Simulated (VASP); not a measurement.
# Al (P6_3/mmc) in VASP: a series of runs

The runs below take Al through vibrations by perturbation theory, with LDA.

Everything below comes from runs of VASP 6.6.1. Logs are shortened: lines on timing, memory, paths and dates and some standing lists are left out, and cuts for length are marked.

### 1 The cell of the first run

Symmetry: P6_3/mmc, No. 194, hexagonal system. The conventional cell has a = 2.596 Å, b = 2.596 Å, c = 4.248 Å, α = 90.00°, β = 90.00°, γ = 120.00°. Within 3.4 Å of Al (site symmetry -6m2) lie 12 Al at 2.60 Å.

This isn't the form of Al at room conditions, which is fcc.

### 2 Vibrations by perturbation theory, LDA

INCAR

```
PREC     = Accurate       # precision mode
ENCUT    = 520            # plane-wave cutoff, eV
EDIFF    = 1E-8           # SCF threshold, eV
ISMEAR   = -1             # smearing method
SIGMA    = 0.15           # smearing width, eV
LREAL    = F              # projectors in reciprocal space
LASPH    = T              # aspherical terms in the spheres
NELM     = 100            # most SCF steps
ALGO     = Normal         # electronic algorithm
ISIF     = 2              # what is computed and relaxed
LWAVE    = F              # write WAVECAR
LCHARG   = F              # write CHGCAR
IBRION   = 8              # ionic algorithm
NSW      = 1              # ionic steps
```

KPOINTS

```
regular mesh
0
Gamma
  18 18 10
```

POSCAR

```
Al
1.0
    2.5960796774      0.0000000000      0.0000000000
   -1.2980398387      2.2482709508      0.0000000000
    0.0000000000      0.0000000000      4.2476213782
Al
2
Direct
    0.6666666667      0.3333333333      0.7500000000
    0.3333333333      0.6666666667      0.2500000000
```

Potentials or basis: VASP PAW LDA potentials, release 64 (Al).

Launch:

```
cat potpaw_LDA.64/Al/POTCAR > POTCAR
mpirun -np 1 vasp_std > vasp.out
```

OUTCAR:

```text
PREC = Accurate
   ENCUT = 520
   EDIFF = 1E-8
   ISMEAR = -1
   LREAL = F
   LASPH = T
   NELM = 100
   ISIF = 2
   IBRION = 8
   NSW = 1

 ion  position               nearest neighbor table
   1  0.667  0.333  0.750-   2 2.60   2 2.60   2 2.60   2 2.60   2 2.60   2 2.60
   2  0.333  0.667  0.250-   1 2.60   1 2.60   1 2.60   1 2.60   1 2.60   1 2.60

  LATTYP: Found a hexagonal cell.
 ALAT       =     2.5960796774
 C/A-ratio  =     1.6361675703

  Lattice vectors:

 A1 = (   2.5960796774,   0.0000000000,   0.0000000000)
 A2 = (  -1.2980398387,   2.2482709508,   0.0000000000)
 A3 = (   0.0000000000,   0.0000000000,   4.2476213782)

Analysis of symmetry for initial positions (statically):
=====================================================================
 Subroutine PRICEL returns:
 Original cell was already a primitive cell.

 Routine SETGRP: Setting up the symmetry group for a
 hexagonal supercell.

 Subroutine GETGRP returns: Found 24 space group operations
 (whereof 12 operations were pure point group operations)
 out of a pool of 24 trial point group operations.

The static configuration has the point symmetry D_3d.
 The point group associated with its full space group is D_6h.

Analysis of symmetry for dynamics (positions and initial velocities):
=====================================================================
 Subroutine PRICEL returns:
 Original cell was already a primitive cell.

 Routine SETGRP: Setting up the symmetry group for a
 hexagonal supercell.

 Subroutine GETGRP returns: Found 24 space group operations
 (whereof 12 operations were pure point group operations)
 out of a pool of 24 trial point group operations.

The dynamic configuration has the point symmetry D_3d.
 The point group associated with its full space group is D_6h.

 Subroutine INISYM returns: Found 24 space group operations
 (whereof 12 operations are pure point group operations),
 and found     1 'primitive' translations

----------------------------------------------------------------------------------------

                                     Primitive cell

  volume of cell :      24.7921

  direct lattice vectors                    reciprocal lattice vectors
     2.596079677  0.000000000  0.000000000     0.385196190  0.222393124  0.000000000
    -1.298039839  2.248270951  0.000000000     0.000000000  0.444786248  0.000000000
     0.000000000  0.000000000  4.247621378     0.000000000  0.000000000  0.235425880

  length of vectors
     2.596079677  2.596079677  4.247621378     0.444786248  0.444786248  0.235425880

  position of ions in fractional coordinates (direct lattice)
     0.666666667  0.333333333  0.750000000
     0.333333333  0.666666667  0.250000000

  ion indices of the primitive-cell ions
   primitive index   ion index
                 1           1
                 2           2

----------------------------------------------------------------------------------------

 KPOINTS: regular mesh

Automatic generation of k-mesh.
 Grid dimensions read from file:
 generate k-points for:   18   18   10

 Generating k-lattice:

  Cartesian coordinates                     Fractional coordinates (reciprocal lattice)
     0.021399788  0.012355174  0.000000000     0.055555556  0.000000000  0.000000000
     0.000000000  0.024710347  0.000000000     0.000000000  0.055555556  0.000000000
     0.000000000  0.000000000  0.023542588     0.000000000  0.000000000  0.100000000

  Length of vectors
[... 85 lines left out ...]
   LRPA    =     F    only Hartree local field effects (RPA)
 non-spin polarized calculation
  energy-cutoff  :      520.00
  volume of cell :       24.79
 maximum number of plane-waves:       687
 NGX is ok and might be reduce to    20

--------------------------------------- Ionic step        1  -------------------------------------------

 number of electron       6.0000000 magnetization

 Free energy of the ion-electron system (eV)
  ---------------------------------------------------
  ext. energy  EPLUGINS =         0.00000000
  ---------------------------------------------------
  free energy    TOTEN  =        -7.71352493 eV

  energy without entropy =       -7.66062159  energy(sigma->0) =       -7.68707326

 E-fermi :  11.1114     XC(G=0): -11.4483

 val. band max:       11.1019493291   @ k =   0.1667   0.1667   0.2000
 cond. band min:      11.1143158611   @ k =   0.3333   0.2222   0.1000
 fundamental gap:      0.0123665319
 Fermi energy:        11.1114250290

 k-point     1 :       0.0000    0.0000    0.0000
  band No.  band energies     occupation
      1      -2.1106      2.00000
      2       5.3501      2.00000
      3       6.2555      2.00000
      4      23.6989      0.00000
      5      23.6989      0.00000
      6      24.1184      0.00000
      7      24.1184      0.00000
[... 221 lines left out ...]
 k-point    24 :       0.3889    0.1111    0.0000
  band No.  band energies     occupation
      1       3.7369      2.00000
      2       6.6963      2.00000
      3      10.7922      1.78718
      4      11.8424      0.01518
      5      13.7103      0.00000
      6      13.7881      0.00000
      7      16.8447      0.00000

 [... further k-points ...]

------------------------ aborting loop because EDIFF is reached ----------------------------------------

  FORCE on cell =-STRESS in cart. coord.  units (eV):
  Direction    XX          YY          ZZ          XY          YZ          ZX
  --------------------------------------------------------------------------------------
  -------------------------------------------------------------------------------------
  Total        5.4676216      5.4676216      5.4681104      0.0000000     -0.0000000     -0.0000000
  in kB      353.3430603    353.3430603    353.3746529      0.0000000     -0.0000000     -0.0000000
  external PRESSURE =     353.3535912 kB  Pullay stress =       0.0000000 kB

 VOLUME and BASIS-vectors are now :
 -----------------------------------------------------------------------------
  energy-cutoff  :      520.00
  volume of cell :       24.79
      direct lattice vectors                 reciprocal lattice vectors
     2.596079677  0.000000000  0.000000000     0.385196190  0.222393124  0.000000000
    -1.298039839  2.248270951  0.000000000     0.000000000  0.444786248  0.000000000
     0.000000000  0.000000000  4.247621378     0.000000000  0.000000000  0.235425880

 POSITION                                       TOTAL-FORCE (eV/Angst)
 -----------------------------------------------------------------------------------
      1.29804      0.74942      3.18572         0.000000      0.000000      0.000000
     -0.00000      1.49885      1.06191        -0.000000     -0.000000      0.000000
 -----------------------------------------------------------------------------------
    total drift:                               -0.000000      0.000000     -0.000000

  FREE ENERGIE OF THE ION-ELECTRON SYSTEM (eV)
  ---------------------------------------------------
  free  energy   TOTEN  =        -7.7135249279 eV

  energy  without entropy=       -7.6606215919  energy(sigma->0) =       -7.68707326

[... ionic steps 2 to 3 ...]

--------------------------------------- Ionic step        4  -------------------------------------------

------------------------ aborting loop because EDIFF is reached ----------------------------------------

[... ionic steps 5 to 5 ...]

--------------------------------------- Ionic step        6  -------------------------------------------

 Free energy of the ion-electron system (eV)
  ---------------------------------------------------
  ---------------------------------------------------
  free energy    TOTEN  =        -0.01446268 eV

  energy without entropy =       -0.01446268

------------------------ aborting loop because EDIFF is reached ----------------------------------------

 INTERNAL STRAIN TENSOR  FOR ION    1  DIRECTION 3   (eV/Angst):
 -----------------------------------------------------------------------------
    -0.00303  0.00000  0.00000
     0.00000 -0.00303  0.00000
     0.00000  0.00000  0.00143

 INTERNAL STRAIN TENSOR FOR ION    2 for displacements in x,y,z  (eV/Angst):
          X           Y           Z          XY          YZ          ZX
  --------------------------------------------------------------------------------
  x     0.00000     0.00000     0.00000    -1.89783     0.00000     0.00000
  y    -1.89783     1.89783    -0.00000     0.00000     0.00000     0.00000
  z    -0.00000    -0.00000    -0.00000     0.00000     0.00000     0.00000

 SECOND DERIVATIVES (NOT SYMMETRIZED)
 ------------------------------------
               1X          1Y          1Z          2X          2Y          2Z
  1X    -2.570616    0.000000    0.000000    2.570616   -0.000000    0.000000
  1Y     0.000000   -2.570616    0.000000    0.000000    2.570616    0.000000
  1Z     0.000000    0.000000  -12.142408   -0.000000    0.000000   12.142408
  2X     2.570616   -0.000000    0.000000   -2.570616    0.000000    0.000000
  2Y     0.000000    2.570616    0.000000    0.000000   -2.570616    0.000000
  2Z    -0.000000    0.000000   12.142408    0.000000    0.000000  -12.142408

 Eigenvectors and eigenvalues of the dynamical matrix
 ----------------------------------------------------

   1 f  =   14.831638 THz    93.189928 2PiTHz  494.730179 cm-1    61.338697 meV
             X         Y         Z           dx          dy          dz
      1.298040  0.749424  3.185716     0.000000    0.000000   -0.707107
     -0.000000  1.498847  1.061905    -0.000000    0.000000    0.707107
[... 16 lines left out ...]
   5 f  =    0.000000 THz     0.000000 2PiTHz    0.000000 cm-1     0.000000 meV
             X         Y         Z           dx          dy          dz
      1.298040  0.749424  3.185716    -0.000000    0.000000    0.707107
     -0.000000  1.498847  1.061905     0.000000    0.000000    0.707107

   6 f/i=    0.000000 THz     0.000000 2PiTHz    0.000002 cm-1     0.000000 meV
             X         Y         Z           dx          dy          dz
      1.298040  0.749424  3.185716    -0.699457   -0.103728   -0.000000
     -0.000000  1.498847  1.061905    -0.699457   -0.103728    0.000000

--------------------------------------------------------------------------------------------------------

 ELASTIC MODULI CONTR FROM IONIC RELAXATION (kBar)
 Direction    XX          YY          ZZ          XY          YZ          ZX
 --------------------------------------------------------------------------------
 XX         -90.5469     90.5469     -0.0000     -0.0000      0.0000      0.0000
 YY          90.5469    -90.5469      0.0000      0.0000      0.0000      0.0000
 ZZ          -0.0000      0.0000     -0.0000     -0.0000      0.0000      0.0000
 XY          -0.0000      0.0000     -0.0000    -90.5469      0.0000      0.0000
 YZ           0.0000      0.0000      0.0000      0.0000      0.0000      0.0000
 ZX           0.0000      0.0000      0.0000      0.0000      0.0000      0.0000
 --------------------------------------------------------------------------------
```

It took 76 s on 1 thread of Intel Xeon 6975P-C (Granite Rapids), shared host; peak memory 0.41 GiB.

Results:

```
Highest phonon frequency at Γ : 495 cm⁻¹
```

Phonon frequencies in cm⁻¹ (negative: imaginary):
```csv
q point,frequencies
"(0.000, 0.000, 0.000)",0 0 0 228 228 495
```

Caveat: the cell stands under pressure or tension, which shifts response properties.

(Continued in part 2 of 2.)
